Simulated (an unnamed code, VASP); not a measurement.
# Mg4C3 in VASP and in the unnamed code

Contents of INCAR:

```
SYSTEM = Mg4C3
PREC = Accurate ; ENCUT = 600
EDIFF = 1E-6 ; ISMEAR = 0
SIGMA = 0.1 ; LREAL = .False.
LASPH = .True. ; NELM = 100
ALGO = Normal ; ISIF = 3
LWAVE = .False. ; LCHARG = .False.
GGA = PE ; IBRION = 2
NSW = 90 ; EDIFFG = -0.04
```

File KPOINTS:

```
Automatic mesh
0
Gamma
  6 6 4
  0 0 0
```

The input POSCAR:

```
Mg4C3
1.0
    5.0432314400      0.0000000000      0.0000000000
   -2.5216157200      4.3675665500      0.0000000000
    0.0000000000      0.0000000000      5.1176499200
Mg C
4 3
Direct
    0.0000000000      0.0000000000      0.2596834300
    0.0000000000      0.0000000000      0.7403165700
    0.3333333300      0.6666666700      0.5000000000
    0.6666666700      0.3333333300      0.5000000000
    0.5000000000      0.0000000000      0.0000000000
    0.0000000000      0.5000000000      0.0000000000
    0.5000000000      0.5000000000      0.0000000000
```

Input for the unnamed code:

```yaml
crystal:
  lattice:
    - [5.04323144, 0.0, 0.0]
    - [-2.52161572, 4.36756655, 0.0]
    - [0.0, 0.0, 5.11764992]
  atoms:
    - { symbol: Mg, position: [0.0, 0.0, 0.25968343] }
    - { symbol: Mg, position: [0.0, 0.0, 0.74031657] }
    - { symbol: Mg, position: [0.33333333, 0.66666667, 0.5] }
    - { symbol: Mg, position: [0.66666667, 0.33333333, 0.5] }
    - { symbol: C, position: [0.5, 0.0, 0.0] }
    - { symbol: C, position: [0.0, 0.5, 0.0] }
    - { symbol: C, position: [0.5, 0.5, 0.0] }
basis:
  ecutwfc: 420
kpoints:
  mp_grid: { grid: [6, 6, 4] }
hamiltonian:
  xc: pbe
scf:
  occupations: { method: gaussian, width: 0.1 }
  lower_state_search: "off"
output:
  forces: true
  stress: true
  eigenvalues: true
relax:
  adjacent_minimum: "off"
  f_tol: 0.04
  max_steps: 70
  cell: { stress_tol: 0.4 }
```

Change from the starting cell: species swapped into the Hf4Al3 type (P6/mmm, No. 191).

Alike in both runs: task relaxation of cell and atoms; functional PBE; k mesh 6 × 6 × 4; occupations gaussian, width 0.1 eV; no spin polarisation.

|  | VASP | unnamed code |
| --- | --- | --- |
| version | VASP 6.6.1 | unnamed code |
| potentials or method | VASP PAW PBE potentials, release 64 (Mg, C), cutoff 600 eV | scalar-relativistic, plane waves, PAW |
| valence electrons in the cell | 20 | 52 |

The unnamed code gave:

```
gap on the k mesh at the Fermi level, each at its own relaxed structure (eV) : none
relaxed volume (Å³/atom)                                                     : 12.90
relaxed length of the cell vector where the two differ most (Å)              : 5.110
```

Q: What did VASP give for the same quantities?

A: gap on the k mesh at the Fermi level, each at its own relaxed structure (eV): none; relaxed volume (Å³/atom): 12.94; relaxed length of the cell vector where the two differ most (Å): 5.142.

A gap of «none» marks a metal or a gap that the smearing closes. VASP's potentials hold 20 valence electrons a cell and the unnamed code's 52, so a difference there can come from the potentials and not from the codes.

Noted on VASP's run: the volume moved by over 15 %.

How long it took:

- unnamed code: 20 s of wall time on 1 thread of an Intel Xeon 6975P-C (Granite Rapids), started by `dft run input.yaml --threads 1 --pin off --max-ram 2048MiB --backend cpu --events-out ev --progress --plain --runs-dir out`.

Each run was timed once on a host shared with other jobs, which can slow it. The unnamed code's time covers its whole relaxation, of 8 steps. The unnamed code was a development build. These times show the scale of the cost.
